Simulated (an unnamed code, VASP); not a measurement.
**Two plane-wave programs on Ti2Co**

```xyz
6
Lattice="0.0000 3.4770 3.4770 3.4770 0.0000 3.4770 3.4770 3.4770 0.0000" Properties=species:S:1:pos:R:3 pbc="T T T"
Ti    0.8692    0.8692    0.8692
Ti    0.8692    2.6077    2.6077
Ti    2.6077    2.6077    0.8692
Ti    2.6077    0.8692    2.6077
Co    3.4770    3.4770    3.4770
Co    5.2155    5.2155    5.2155
```

Alike in both runs: functional PBEsol; k mesh 10 × 10 × 10; occupations gaussian, width 0.1 eV; no spin polarisation.

The unnamed code relaxed the structure, and its values are those at the end. VASP's run is a single point on that final structure, the one shown.

```csv
,VASP,unnamed code
version,VASP 6.6.1,unnamed code
potentials or method,"VASP PAW PBE potentials, release 64 (Ti_sv, Co)","scalar-relativistic, plane waves, PAW"
plane-wave cutoff (eV),550,420
valence electrons in the cell,66,82
```

|  | VASP | unnamed code | unnamed code less VASP |
| --- | --- | --- | --- |
| gap on the k mesh at the Fermi level (eV) | none | none | - |
| pressure (GPa) | 0.1 | 0.0 | -0.06 |

VASP's potentials were made for PBE, not for PBEsol. A gap of «none» marks a metal or a gap that the smearing closes. VASP's potentials hold 66 valence electrons a cell and the unnamed code's 82, so a difference there can come from the potentials and not from the codes.

How long it took:

|  | unnamed code | VASP |
| --- | --- | --- |
| wall time | 110 s | not given |
| run on | 1 thread | 4 cores (one MPI rank each) |
| processor | Intel Xeon Platinum 8259CL (Skylake/Cascade Lake) | Intel Xeon Platinum 8488C (Sapphire Rapids) |
| launch command | `dft run input.yaml --threads 1 --pin off --max-ram 2560MiB --backend cpu --events-out ev --progress --plain --runs-dir out` | `mpirun -np 4 vasp_std > vasp.out` |

Each run was timed once on a shared host, so it is rough. The unnamed code's time covers its whole relaxation, of 7 steps. The unnamed code was a development build. These times show the scale of the cost.
